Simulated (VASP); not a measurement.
# BN (P-1) in VASP: further runs, part 2 of 2

VASP 6.6.1. Earlier steps stand in the parts before.

## (3) Single point, PBEsol (equal xy, yz and zx shear strains of +2 %)

INCAR

```
PREC = Accurate ; ENCUT = 520
EDIFF = 1E-7 ; ISMEAR = -1
SIGMA = 0.02 ; LREAL = F
LASPH = T ; NELM = 80
ALGO = Normal ; ISIF = 2
LWAVE = F ; LCHARG = T
GGA = PS ; LELF = T
LVHAR = T ; NBANDS = 16
```

KPOINTS

```
Automatic mesh
0
Gamma
  11 11 4
```

POSCAR

```
BN
1.0
    2.5039917043      0.0250399170      0.0250399170
   -1.2303106479      2.1560004683      0.0091652458
    0.0666120000      0.0666120000      6.6612000000
B N
2 2
Direct
    0.3333333333      0.6666666667      0.2500000000
    0.6666666667      0.3333333333      0.7500000000
    0.3333333333      0.6666666667      0.7500000000
    0.6666666667      0.3333333333      0.2500000000
```

Potentials or basis: VASP PAW PBE potentials, release 64 (B, N).

Started as:

```console
$ cat potpaw_PBE.64/B/POTCAR potpaw_PBE.64/N/POTCAR > POTCAR
$ mpirun -np 1 vasp_std > vasp.out
```

OUTCAR:

```text
PREC = Accurate
   ENCUT = 520
   EDIFF = 1E-7
   ISMEAR = -1
   LREAL = F
   LASPH = T
   NELM = 80
   ISIF = 2
   GGA = PS

 ion  position               nearest neighbor table
   1  0.333  0.667  0.250-   4 1.43   4 1.45   4 1.46
   2  0.667  0.333  0.750-   3 1.43   3 1.45   3 1.46
   3  0.333  0.667  0.750-   2 1.43   2 1.45   2 1.46
   4  0.667  0.333  0.250-   1 1.43   1 1.45   1 1.46

  LATTYP: Found a triclinic cell.
 ALAT       =     2.5042420910
 B/A-ratio  =     0.9912599912
 C/A-ratio  =     3.1426218773
 COS(alpha) =     0.0006946944
 COS(beta)  =     0.4658351233
 COS(gamma) =     0.4868514561

  Lattice vectors:

 A1 = (   2.5039917043,   0.0250399170,   0.0250399170)
 A2 = (   1.2303106479,  -2.1560004683,  -0.0091652458)
 A3 = (   3.7110607607,   2.1394683023,  -6.6019549202)

Analysis of symmetry for initial positions (statically):
=====================================================================
 Subroutine PRICEL returns:
 Original cell was already a primitive cell.

 Routine SETGRP: Setting up the symmetry group for a
 triclinic supercell.

 Subroutine GETGRP returns: Found  2 space group operations
 (whereof  2 operations were pure point group operations)
 out of a pool of  2 trial point group operations.

The static configuration has the point symmetry S_2 .

Analysis of symmetry for dynamics (positions and initial velocities):
=====================================================================
 Subroutine PRICEL returns:
 Original cell was already a primitive cell.

 Routine SETGRP: Setting up the symmetry group for a
 triclinic supercell.

 Subroutine GETGRP returns: Found  2 space group operations
 (whereof  2 operations were pure point group operations)
 out of a pool of  2 trial point group operations.

The dynamic configuration has the point symmetry S_2 .

[... 113 lines left out ...]
   NELECT =      16.0000    total number of electrons
   NUPDOWN=      -1.0000    fix difference up-down
   EMIN   =  10.00;   EMAX   =-10.00  energy-range for DOS
   EFERMI =   0.00;   METHOD = LEGACY
   ISMEAR =    -1;   SIGMA  =   0.02  broadening in eV -4-tet -1-fermi 0-gaus
   EFERMI_NEDOS =   21; number of points for ismear=-14 and -15
   IALGO  =     38    algorithm
   IMIX   =      4    mixing-type and parameters
     AMIX     =   0.40;   BMIX     =  1.00
     AMIX_MAG =   1.60;   BMIX_MAG =  1.00
  volume/ion in A,a.u.               =       9.04        61.00
  Fermi-wavevector in a.u.,A,eV,Ry     =   1.247503  2.357439 21.174261  1.556264
  Thomas-Fermi vector in A             =   2.381632
   LORBIT       =      0    0 simple, 1 ext, 2 COOP (PROOUT), +10 PAW based schemes
   GGA     = PS    functional components
   LHFCALC =     F    Hartree Fock is set to
   AEXX    =    0.0000 exact exchange contribution
   IVDW    =     0    specifies the selected vdW correction
   LEPSILON=     F    determine dielectric tensor
   LRPA    =     F    only Hartree local field effects (RPA)
 non-spin polarized calculation
  energy-cutoff  :      520.00
  volume of cell :       36.16
 maximum number of plane-waves:       989
   NGX =  9   NGY =  9   NGZ = 25

 number of electron      15.9999996 magnetization

 Free energy of the ion-electron system (eV)
  ---------------------------------------------------
  ext. energy  EPLUGINS =         0.00000000
  ---------------------------------------------------
  free energy    TOTEN  =       -36.54851152 eV

  energy without entropy =      -36.54851152  energy(sigma->0) =      -36.54851152

 E-fermi :   2.6309     XC(G=0): -10.2843

 val. band max:        2.2097696456   @ k =  -0.3636  -0.3636   0.2500
 cond. band min:       6.3579591319   @ k =   0.4545   0.0909   0.0000
 fundamental gap:      4.1481894863
 Fermi energy:         2.6308613278

 k-point     1 :       0.0000    0.0000    0.0000
  band No.  band energies     occupation
      1     -15.5916      2.00000
      2     -15.2943      2.00000
      3      -4.1141      2.00000
      4      -1.9637      2.00000
      5       0.8138      2.00000
      6       0.8506      2.00000
[... 433 lines left out ...]
      3      -5.2559      2.00000
      4      -5.1901      2.00000
      5      -2.9321      2.00000
      6      -2.8649      2.00000
[... 8 lines left out ...]
     15      16.4517      0.00000
     16      18.5745      0.00000

 [... further k-points ...]
[... 5 lines left out ...]
  --------------------------------------------------------------------------------------
  -------------------------------------------------------------------------------------
  Total        0.2006120      0.1970364      0.1630258     -1.6924120     -0.0357049     -0.0357659
  in kB        8.8888993      8.7304711      7.2234961    -74.9889437     -1.5820442     -1.5847483
  external PRESSURE =       8.2809555 kB  Pullay stress =       0.0000000 kB

 VOLUME and BASIS-vectors are now :
 -----------------------------------------------------------------------------
  energy-cutoff  :      520.00
  volume of cell :       36.16
      direct lattice vectors                 reciprocal lattice vectors
     2.503991704  0.025039917  0.025039917     0.397158100  0.226662759 -0.006238209
    -1.230310648  2.156000468  0.009165246    -0.004566686  0.461235249 -0.004566686
     0.066612000  0.066612000  6.661200000    -0.001486662 -0.001486662  0.150152834

 POSITION                                       TOTAL-FORCE (eV/Angst)
 -----------------------------------------------------------------------------------
      0.03111      1.46233      1.67976        -0.262239      0.012550     -0.002860
      1.30918      0.78532      5.01565         0.262239     -0.012550      0.002860
      0.06442      1.49564      5.01036        -0.264866      0.012645     -0.002308
      1.27588      0.75201      1.68505         0.264866     -0.012645      0.002308
 -----------------------------------------------------------------------------------
    total drift:                                0.000000     -0.000000     -0.000000

  FREE ENERGIE OF THE ION-ELECTRON SYSTEM (eV)
  ---------------------------------------------------
  free  energy   TOTEN  =       -36.5485115210 eV

  energy  without entropy=      -36.5485115210  energy(sigma->0) =      -36.54851152
```

stdout:

```text
POSCAR found type information on POSCAR B N
 POSCAR found :  2 types and       4 ions
 scaLAPACK will be used
 -----------------------------------------------------------------------------
|                                                                             |
|                                                                             |
|     You enforced a specific xc type in the INCAR file but a different       |
|     I HOPE YOU KNOW WHAT YOU ARE DOING!                                     |
|                                                                             |
 -----------------------------------------------------------------------------

 LDA part: xc-table for (Slater+PW92), standard interpolation
 POSCAR, INCAR and KPOINTS ok, starting setup
 FFT: planning ... GRIDC
 FFT: planning ... GRID_SOFT
 FFT: planning ... GRID
 WAVECAR not read
 entering main loop
```

It took 78 s on 1 thread of Intel Xeon Platinum 8488C (Sapphire Rapids), shared host; peak memory 0.23 GiB.

Results:

* Free energy: -36.5485 eV
* Pressure: 0.8 GPa
* Largest force: 0.265 eV/Å
* Band gap on the k mesh: 4.15 eV (least direct gap 4.58 eV)

Forces on the atoms (eV/Å):
```
B   -0.262  0.013 -0.003
B    0.262 -0.013  0.003
N   -0.265  0.013 -0.002
N    0.265 -0.013  0.002
```

Stress tensor (GPa, compression positive):
```
 0.89 -7.50 -0.16
-7.50  0.87 -0.16
-0.16 -0.16  0.72
```

Levels at points of the mesh, in eV from the valence-band top:
```tsv
k point	band 6	band 7	band 8	band 9	band 10	band 11
(0.00, 0.00, 0.00)	-1.36	-1.30	-1.26	4.99	10.10	11.15
(0.00, 0.00, 0.50)	-1.38	-1.28	-1.28	7.38	7.38	11.27
```

Caveat: the cell differs from its parent crystal (equal xy, yz and zx shear strains of +2 %); the PAW data sets were made with another functional, which shifts forces and pressure a little.
